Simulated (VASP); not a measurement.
# AlAs in VASP: relaxation of the atoms with PBE

Aim: the relaxation of the atoms of AlAs with PBE.

All numbers are computed with VASP 6.6.1; they aren't measurements. Logs are shortened: lines on timing, memory, paths and dates and some standing lists are left out, and cuts for length are marked.

## (1) The cell of the first run

The cell holds a slab with vacuum, 12 atoms: a = 4.050 Å, b = 5.728 Å, c = 25.125 Å, α = 90.00°, β = 90.00°, γ = 90.00°.

## (2) Relaxation of the atoms, PBE

Input file INCAR:

```
SYSTEM = AlAs
PREC = Accurate
ENCUT = 520
EDIFF = 1E-6
ISMEAR = 0
SIGMA = 0.05
LREAL = .FALSE.
LASPH = .TRUE.
NELM = 60
ALGO = Normal
ISIF = 2
LWAVE = .FALSE.
LCHARG = .FALSE.
LDIPOL = .TRUE.
IDIPOL = 3
DIPOL = 0.5 0.5 0.500
GGA = PE
IBRION = 2
NSW = 80
EDIFFG = -0.02
KPAR = 2
```

Input file KPOINTS:

```
Automatic mesh
0
G
  7 5 1
  0 0 0
```

Input file POSCAR:

```
AlAs
1.0
    4.0500342343      0.0000000000      0.0000000000
    0.0000000000      5.7276133423      0.0000000000
    0.0000000000      0.0000000000     25.1250855858
Al As
6 6
Direct
    0.5000000000      0.5000000000      0.2985064459
    0.0000000000      0.0000000000      0.3791038675
    0.5000000000      0.5000000000      0.4597012892
    0.0000000000      0.0000000000      0.5402987108
    0.5000000000      0.5000000000      0.6208961325
    0.0000000000      0.0000000000      0.7014935541
    0.0000000000      0.2500000000      0.2985064459
    0.5000000000      0.7500000000      0.3791038675
    0.0000000000      0.2500000000      0.4597012892
    0.5000000000      0.7500000000      0.5402987108
    0.0000000000      0.2500000000      0.6208961325
    0.5000000000      0.7500000000      0.7014935541
```

Potentials or basis: VASP PAW PBE potentials, release 64 (Al, As).

The run is started by

```bash
> cat potpaw_PBE.64/Al/POTCAR potpaw_PBE.64/As/POTCAR > POTCAR
> mpirun -np 2 vasp_std > vasp.out
```

OUTCAR:

```text
SYSTEM = AlAs
   PREC = Accurate
   ENCUT = 520
   EDIFF = 1E-6
   ISMEAR = 0
   LREAL = .FALSE.
   LASPH = .TRUE.
   NELM = 60
   ISIF = 2
   GGA = PE
   IBRION = 2
   NSW = 80
   EDIFFG = -0.02

 ion  position               nearest neighbor table
   1  0.500  0.500  0.299-   8 2.48   7 2.48   7 2.48
   2  0.000  0.000  0.379-   7 2.48   8 2.48   8 2.48   9 2.48
   3  0.500  0.500  0.460-  10 2.48   9 2.48   9 2.48   8 2.48
   4  0.000  0.000  0.540-   9 2.48  10 2.48  10 2.48  11 2.48
   5  0.500  0.500  0.621-  12 2.48  11 2.48  11 2.48  10 2.48
   6  0.000  0.000  0.701-  11 2.48  12 2.48  12 2.48
   7  0.000  0.250  0.299-   2 2.48   1 2.48   1 2.48
   8  0.500  0.750  0.379-   1 2.48   2 2.48   2 2.48   3 2.48
   9  0.000  0.250  0.460-   4 2.48   3 2.48   3 2.48   2 2.48
  10  0.500  0.750  0.540-   3 2.48   4 2.48   4 2.48   5 2.48
  11  0.000  0.250  0.621-   6 2.48   5 2.48   5 2.48   4 2.48
  12  0.500  0.750  0.701-   5 2.48   6 2.48   6 2.48

  LATTYP: Found a simple orthorhombic cell.
 ALAT       =     4.0500342343
 B/A-ratio  =     1.4142135624
 C/A-ratio  =     6.2036723969

  Lattice vectors:

 A1 = (   4.0500342343,   0.0000000000,   0.0000000000)
 A2 = (   0.0000000000,   5.7276133423,   0.0000000000)
 A3 = (   0.0000000000,   0.0000000000,  25.1250855858)

Analysis of symmetry for initial positions (statically):
=====================================================================
 Subroutine PRICEL returns:
 Original cell was already a primitive cell.

 Routine SETGRP: Setting up the symmetry group for a
 simple orthorhombic supercell.

 Subroutine GETGRP returns: Found  4 space group operations
 (whereof  2 operations were pure point group operations)
 out of a pool of  8 trial point group operations.

The static configuration has the point symmetry C_1h.
 The point group associated with its full space group is C_2v.

Analysis of symmetry for dynamics (positions and initial velocities):
=====================================================================
 Subroutine PRICEL returns:
 Original cell was already a primitive cell.

 Routine SETGRP: Setting up the symmetry group for a
 simple orthorhombic supercell.

 Subroutine GETGRP returns: Found  4 space group operations
 (whereof  2 operations were pure point group operations)
 out of a pool of  8 trial point group operations.

The dynamic configuration has the point symmetry C_1h.
 The point group associated with its full space group is C_2v.

 Subroutine INISYM returns: Found  4 space group operations
 (whereof  2 operations are pure point group operations),
 and found     1 'primitive' translations

----------------------------------------------------------------------------------------

                                     Primitive cell

  volume of cell :     582.8274

  direct lattice vectors                    reciprocal lattice vectors
     4.050034234  0.000000000  0.000000000     0.246911493  0.000000000  0.000000000
     0.000000000  5.727613342  0.000000000     0.000000000  0.174592791  0.000000000
     0.000000000  0.000000000 25.125085586     0.000000000  0.000000000  0.039800859

  length of vectors
     4.050034234  5.727613342 25.125085586     0.246911493  0.174592791  0.039800859

  position of ions in fractional coordinates (direct lattice)
     0.500000000  0.500000000  0.298506446
     0.000000000  0.000000000  0.379103867
     0.500000000  0.500000000  0.459701289
     0.000000000  0.000000000  0.540298711
     0.500000000  0.500000000  0.620896133
     0.000000000  0.000000000  0.701493554
     0.000000000  0.250000000  0.298506446
     0.500000000  0.750000000  0.379103867
     0.000000000  0.250000000  0.459701289
     0.500000000  0.750000000  0.540298711
     0.000000000  0.250000000  0.620896133
     0.500000000  0.750000000  0.701493554

  ion indices of the primitive-cell ions
   primitive index   ion index
                 1           1
                 2           2
                 3           3
                 4           4
[... 43 lines left out ...]
  0.285714  0.200000  0.000000      4.000000
  0.428571  0.200000  0.000000      4.000000
  0.000000  0.400000  0.000000      2.000000
  0.142857  0.400000  0.000000      4.000000
  0.285714  0.400000  0.000000      4.000000
  0.428571  0.400000  0.000000      4.000000
   k-points           NKPTS =     12   k-points in BZ     NKDIM =     12   number of bands    NBANDS=     31
   number of dos      NEDOS =    301   number of ions     NIONS =     12
   total plane-waves  NPLWV = 276480
   dimension x,y,z NGX =    30 NGY =   48 NGZ =  192
   dimension x,y,z NGXF=    60 NGYF=   96 NGZF=  384
   ions per type =               6   6
   NGX,Y,Z   is equivalent  to a cutoff of  12.31, 13.93, 12.70 a.u.
   NGXF,Y,Z  is equivalent  to a cutoff of  24.63, 27.86, 25.41 a.u.
 SYSTEM =  AlAs
   PREC   = accura    normal or accurate (medium, high low for compatibility)
   ISTART =      0    job   : 0-new  1-cont  2-samecut
   ICHARG =      2    charge: 1-file 2-atom 10-const
   ISPIN  =      1    spin polarized calculation?
   LNONCOLLINEAR =      F non collinear calculations
   LSORBIT =      F    spin-orbit coupling
   LASPH  =      T    aspherical Exc in radial PAW
   ENCUT  =  520.0 eV  38.22 Ry    6.18 a.u.   7.53 10.65 46.72*2*pi/ulx,y,z
   NELM   =     60;   NELMIN=  2; NELMDL= -5     # of ELM steps
   EDIFF  = 0.1E-05   stopping-criterion for ELM
   LREAL  =      F    real-space projection
   EDIFFG = -.2E-01   stopping-criterion for IOM
   NSW    =     80    number of steps for IOM
   IBRION =      2    ionic relax: 0-MD 1-quasi-New 2-CG
   NFREE  =      1    steps in history (QN), initial steepest desc. (CG)
   ISIF   =      2    stress and relaxation
   ISYM   =      2    0-nonsym 1-usesym 2-fastsym
   POTIM  = 0.5000    time-step for ionic-motion
   TEBEG  =    0.0;   TEEND  =   0.0 temperature during run
   PSTRESS=    0.0 pullay stress
   NELECT =      48.0000    total number of electrons
   NUPDOWN=      -1.0000    fix difference up-down
   EMIN   =  10.00;   EMAX   =-10.00  energy-range for DOS
   EFERMI =   0.00;   METHOD = LEGACY
   ISMEAR =     0;   SIGMA  =   0.05  broadening in eV -4-tet -1-fermi 0-gaus
   EFERMI_NEDOS =   21; number of points for ismear=-14 and -15
   IALGO  =     38    algorithm
   IMIX   =      4    mixing-type and parameters
     AMIX     =   0.40;   BMIX     =  1.00
     AMIX_MAG =   1.60;   BMIX_MAG =  1.00
  volume/ion in A,a.u.               =      48.57       327.76
  Fermi-wavevector in a.u.,A,eV,Ry     =   0.712266  1.345987  6.902538  0.507322
  Thomas-Fermi vector in A             =   1.799595
   LORBIT       =      0    0 simple, 1 ext, 2 COOP (PROOUT), +10 PAW based schemes
   GGA     = PE    functional components
   LHFCALC =     F    Hartree Fock is set to
   AEXX    =    0.0000 exact exchange contribution
   IVDW    =     0    specifies the selected vdW correction
   LEPSILON=     F    determine dielectric tensor
   LRPA    =     F    only Hartree local field effects (RPA)
 conjugate gradient relaxation of ions
 non-spin polarized calculation
 Gauss-broadening in eV      SIGMA  =   0.05
  energy-cutoff  :      520.00
  volume of cell :      582.83
 maximum number of plane-waves:     15759
 NGX is ok and might be reduce to    30

--------------------------------------- Ionic step        1  -------------------------------------------

 number of electron      48.0000008 magnetization

 Free energy of the ion-electron system (eV)
  ---------------------------------------------------
  ext. energy  EPLUGINS =         0.00000000
  ---------------------------------------------------
  free energy    TOTEN  =       -52.84626243 eV

  energy without entropy =      -52.84626243  energy(sigma->0) =      -52.84626243

------------------------ aborting loop because EDIFF is reached ----------------------------------------

  FORCE on cell =-STRESS in cart. coord.  units (eV):
  Direction    XX          YY          ZZ          XY          YZ          ZX
  --------------------------------------------------------------------------------------
  -------------------------------------------------------------------------------------
  Total       -2.4448069     -2.5974156      0.1271892      0.0000000      0.0000000      0.0000000
  in kB       -6.7207109     -7.1402281      0.3496398      0.0000000      0.0000000      0.0000000
  external PRESSURE =      -4.5037664 kB  Pullay stress =       0.0000000 kB
[... 119 lines left out ...]
  FREE ENERGIE OF THE ION-ELECTRON SYSTEM (eV)
  ---------------------------------------------------
  free  energy   TOTEN  =       -53.6955863390 eV

  energy  without entropy=      -53.6955863390  energy(sigma->0) =      -53.69558634

[... ionic steps 4 to 15 ...]

--------------------------------------- Ionic step       16  -------------------------------------------

 number of electron      48.0000003 magnetization

------------------------ aborting loop because EDIFF is reached ----------------------------------------
[... 81 lines left out ...]
  FREE ENERGIE OF THE ION-ELECTRON SYSTEM (eV)
  ---------------------------------------------------
  free  energy   TOTEN  =       -54.2787743987 eV

  energy  without entropy=      -54.2787743987  energy(sigma->0) =      -54.27877440

 dipolmoment           0.000000      0.000000      0.000000 electrons x Angstroem

--------------------------------------- Ionic step       18  -------------------------------------------

 number of electron      48.0000002 magnetization

 dipolmoment           0.000000      0.000000     -0.000000 electrons x Angstroem

 Free energy of the ion-electron system (eV)
  ---------------------------------------------------
  ext. energy  EPLUGINS =         0.00000000
  ---------------------------------------------------
  free energy    TOTEN  =       -54.27910385 eV

  energy without entropy =      -54.27910385  energy(sigma->0) =      -54.27910385

 E-fermi :  -0.7311     XC(G=0):  -4.8605

 val. band max:       -0.9929713020   @ k =   0.0000   0.0000   0.0000
 cond. band min:       0.0674942609   @ k =   0.4286   0.0000   0.0000
 fundamental gap:      1.0604655629
 Fermi energy:        -0.7311272687

 k-point     1 :       0.0000    0.0000    0.0000
  band No.  band energies     occupation
      1     -12.5014      2.00000
      2     -12.1146      2.00000
      3     -11.4632      2.00000
      4     -10.9735      2.00000
      5     -10.7440      2.00000
      6     -10.7339      2.00000
[... 397 lines left out ...]
     30       2.4637      0.00000
     31       2.9778      0.00000

------------------------ aborting loop because EDIFF is reached ----------------------------------------

 vacuum level on the upper side and lower side of the slab       (xc-potential included)        -0.007        -0.007

  FORCE on cell =-STRESS in cart. coord.  units (eV):
  Direction    XX          YY          ZZ          XY          YZ          ZX
  --------------------------------------------------------------------------------------
  -------------------------------------------------------------------------------------
  Total       -2.4209734     -1.1020314     -0.2389633      0.0000000      0.0000000      0.0000000
  in kB       -6.6551930     -3.0294557     -0.6569040      0.0000000      0.0000000      0.0000000
  external PRESSURE =      -3.4471842 kB  Pullay stress =       0.0000000 kB
[... 27 lines left out ...]
  FREE ENERGIE OF THE ION-ELECTRON SYSTEM (eV)
  ---------------------------------------------------
  free  energy   TOTEN  =       -54.2791038518 eV

  energy  without entropy=      -54.2791038518  energy(sigma->0) =      -54.27910385

 reached required accuracy - stopping structural energy minimisation

 vacuum level on the upper side and lower side of the slab         4.309         4.309
```

Run time: 22 min. Hardware: 2 MPI ranks of Intel Xeon Platinum 8488C (Sapphire Rapids), shared host; peak memory 0.74 GiB.

What came out:

```yaml
Free_energy: -54.2791 eV
Energy_gained_by_relaxing: 119.4 meV/atom
Ionic_steps: 18
Largest_force_after_relaxing: 0.017 eV/Å
Band_gap_on_the_k_mesh: 1.06 eV (least direct gap 1.62 eV)
```

Forces in eV/Å, atoms in the order of the input:
```
Al   0.000 -0.008  0.008
Al   0.000  0.001  0.012
Al   0.000  0.003 -0.003
Al   0.000  0.003  0.003
Al   0.000  0.001 -0.012
Al   0.000 -0.008 -0.008
As   0.000  0.015  0.008
As   0.000 -0.002 -0.003
As   0.000 -0.008  0.004
As   0.000 -0.008 -0.004
As   0.000 -0.002  0.003
As   0.000  0.015 -0.008
```

Step by step:
| step | energy change (eV) | largest force (eV/Å) | pressure (GPa) |
| --- | --- | --- | --- |
| 1 | 0.0000 | 1.7651 | -0.45 |
| 2 | -0.4385 | 1.3532 | -0.35 |
| 3 | -0.8493 | 0.9307 | -0.14 |
| 4 | -1.1707 | 0.5804 | -0.33 |
| 5 | -1.3326 | 0.5129 | -0.56 |
| 6 | -1.3787 | 0.2901 | -0.54 |
| 7 | -1.3792 | 0.3181 | -0.53 |
| 8 | -1.4032 | 0.2122 | -0.50 |
| 9 | -1.4141 | 0.1910 | -0.47 |
| 10 | -1.4279 | 0.0984 | -0.40 |
| 11 | -1.4279 | 0.0989 | -0.40 |
| 12 | -1.4307 | 0.0503 | -0.40 |
| 13 | -1.4308 | 0.0464 | -0.40 |
| 14 | -1.4319 | 0.0339 | -0.39 |
| 15 | -1.4321 | 0.0404 | -0.39 |
| 16 | -1.4325 | 0.0229 | -0.37 |
| 17 | -1.4325 | 0.0305 | -0.37 |
| 18 | -1.4328 | 0.0171 | -0.34 |

Final structure:
```cif
data_structure
_symmetry_space_group_name_H-M 'P 1'
_symmetry_Int_Tables_number 1
_cell_length_a 4.0500
_cell_length_b 5.7276
_cell_length_c 25.1251
_cell_angle_alpha 90.000
_cell_angle_beta 90.000
_cell_angle_gamma 90.000
_cell_volume 582.83
loop_
_atom_site_label
_atom_site_type_symbol
_atom_site_fract_x
_atom_site_fract_y
_atom_site_fract_z
_atom_site_occupancy
Al1 Al 0.50000 0.44041 0.31794 1
Al2 Al 0.00000 0.02128 0.37445 1
Al3 Al 0.50000 0.51716 0.46125 1
Al4 Al 0.00000 0.01716 0.53875 1
Al5 Al 0.50000 0.52128 0.62555 1
Al6 Al 0.00000 0.94041 0.68206 1
As1 As 0.00000 0.23699 0.28862 1
As2 As 0.50000 0.76988 0.37998 1
As3 As 0.00000 0.26428 0.45775 1
As4 As 0.50000 0.76428 0.54225 1
As5 As 0.00000 0.26988 0.62002 1
As6 As 0.50000 0.73699 0.71138 1
```
